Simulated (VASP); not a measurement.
Set up this calculation in VASP 6.6.1, as the native input.

```yaml
Task: single point
Functional: PBE
Potentials_or_basis: VASP PAW PBE potentials, release 64 (Cs_sv, H)
Cutoff: 500 eV
k_mesh: 6 × 6 × 2
Occupations: gaussian, width 0.1 eV
Spin: no spin polarisation
Dipole_correction: no
Further_INCAR_settings: ALGO = Normal; EDIFF = 1e-06; NBANDS = 14
```

The structure of CsH4 lies in POSCAR:

```
CsH4
1.0
    2.4538453100     -1.4982281600      0.0000000000
    2.4538453100      1.4982281600      0.0000000000
   -0.3867453900      0.0000000000     11.6943971700
Cs H
1 4
Direct
    0.0000000000      0.0000000000      0.0000000000
    0.5664407000      0.5664407000      0.7907624200
    0.2110909700      0.2110909700      0.5967549100
    0.7889090300      0.7889090300      0.4032450900
    0.4335593000      0.4335593000      0.2092375800
```

The cell was generated, and may not be a known phase.

One way to write it, as run:

INCAR

```
ALGO = Normal ; EDIFF = 1E-6
ENCUT = 500 ; GGA = PE
GGA_COMPAT = F ; ISIF = 2
ISMEAR = 0 ; LASPH = T
LCHARG = F ; LREAL = F
LWAVE = F ; NBANDS = 14
NELM = 120 ; PREC = Accurate
SIGMA = 0.1
```

KPOINTS

```
k-points
0
Gamma
  6 6 2
```

Potentials or basis: VASP PAW PBE potentials, release 64 (Cs_sv, H).

Launch:

```console
$ cat potpaw_PBE.64/Cs_sv/POTCAR potpaw_PBE.64/H/POTCAR > POTCAR
$ mpirun -np 1 vasp_std > vasp.out
```

Results of the run:

```yaml
Pressure: 9.4 GPa
Largest_force: 0.373 eV/Å
Band_gap_on_the_k_mesh: zero (an odd number of electrons rules out a gap without spin polarisation)
```

Caveat: the k points lie up to 0.41 Å⁻¹ apart, too coarse for converged energies and pressures of a metal; spin-orbit coupling is left out, which moves the levels of the heavy elements; an odd number of electrons without spin polarisation forces a metal; a magnetic or distorted state may lie lower.

Wall time 84 s on 1 thread of Intel Xeon 8481C, with other jobs on the host, peak memory 0.22 GiB.
